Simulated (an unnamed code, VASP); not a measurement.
# Two plane-wave programs on Si8W3

The input POSCAR:

```
Si8W3
1.0
    3.2292007300      3.2292007300      0.0000000000
   -3.2292007300      3.2292007300      0.0000000000
    0.0000000000      0.0000000000      7.8679106400
Si W
8 3
Direct
   -0.0015192000      0.0336864800      0.3411432200
    0.0028951300      0.4959791100      0.8331521700
    0.4983084600      0.0009537000      0.8298113000
    0.4693821100      0.5008539400      0.3409699200
   -0.0004130600     -0.0324982100      0.6577905300
   -0.0048487600      0.5046822200      0.1656616400
    0.4997861500     -0.0006464400      0.1691581800
    0.5286637000      0.4995783100      0.6579696300
   -0.0009389500      0.0002531600     -0.0005453300
   -0.5009580100      0.0002154500      0.4994804100
    0.4990338100      0.5001881400     -0.0005446200
```

INCAR.step1

```
SYSTEM = Si8W3
ALGO = Normal
EDIFF = 1E-5
ENCUT = 440
GGA = PE
GGA_COMPAT = .False.
ISMEAR = 1
LASPH = .True.
LCHARG = .False.
LREAL = .False.
LWAVE = .True.
NBANDS = 48
NELM = 120
PREC = Accurate
SIGMA = 0.1
```

INCAR.step2

```
SYSTEM = Si8W3
ALGO = Normal
EDIFF = 1E-6
ENCUT = 440
GGA_COMPAT = .False.
ISIF = 2
ISMEAR = 1
ISTART = 1
LASPH = .True.
LCHARG = .False.
LMIXTAU = .True.
LREAL = .False.
LWAVE = .False.
METAGGA = R2SCAN
NBANDS = 48
NELM = 120
PREC = Accurate
SIGMA = 0.1
```

KPOINTS

```
k-points
0
Gamma
  4 4 3
  0 0 0
```

Input for the unnamed code:

```yaml
crystal:
  lattice:
    - [3.22920073, 3.22920073, 0.0]
    - [-3.22920073, 3.22920073, 0.0]
    - [0.0, 0.0, 7.86791064]
  atoms:
    - { symbol: Si, position: [-0.0015192, 0.03368648, 0.34114322] }
    - { symbol: Si, position: [0.00289513, 0.49597911, 0.83315217] }
    - { symbol: Si, position: [0.49830846, 0.0009537, 0.8298113] }
    - { symbol: Si, position: [0.46938211, 0.50085394, 0.34096992] }
    - { symbol: Si, position: [-0.00041306, -0.03249821, 0.65779053] }
    - { symbol: Si, position: [-0.00484876, 0.50468222, 0.16566164] }
    - { symbol: Si, position: [0.49978615, -0.00064644, 0.16915818] }
    - { symbol: Si, position: [0.5286637, 0.49957831, 0.65796963] }
    - { symbol: W, position: [-0.00093895, 0.00025316, -0.00054533] }
    - { symbol: W, position: [-0.50095801, 0.00021545, 0.49948041] }
    - { symbol: W, position: [0.49903381, 0.50018814, -0.00054462] }
basis:
  ecutwfc: 500
  xc_grid: 2
hamiltonian:
  xc: r2scan
  pseudopotentials: { kind: paw, paw: { folder: soft_1 } }
kpoints:
  mp_grid: { grid: [4, 4, 3] }
scf:
  occupations: { method: methfessel_paxton, width: 0.1 }
  max_iter: 190
output:
  forces: true
  eigenvalues: true
checkpoint:
  write: "../q0.end.r2scan.run"
  compress: false
  write_wavefunctions: false
  write_every: 100000
```

Alike in both runs: task single point; functional r2SCAN; k mesh 4 × 4 × 3; occupations methfessel-paxton of order 1, width 0.1 eV; no spin polarisation.

```csv
,VASP,unnamed code
version,VASP 6.6.1,unnamed code
potentials or method,"VASP PAW PBE potentials, release 64 (Si, W_sv)",plane-wave PAW DFT
plane-wave cutoff (eV),440,500
valence electrons in the cell,74,74
```

VASP gave:

```
rms of the force components (eV/Å) : 0.056
```

Task: Which values does the unnamed code return?

Result: rms of the force components (eV/Å): 0.058.

VASP's potentials were made for PBE, not for r2SCAN. Atom by atom the forces differ by 0.003 eV/Å (rms over components).

Neither program's run includes spin-orbit coupling.

Run times:

- unnamed code: 13 s of wall time on 2 threads of an AMD EPYC 7R13 (Zen 3), started by `dft run input.yaml --threads 2 --pin off --max-ram 20725MiB --backend cpu --events-out ev --progress --plain --runs-dir out`.

Each run was timed once on a shared host, so it is rough. A run may also have computed things that aren't shown. The unnamed code was a development build. These times show the scale of the cost.
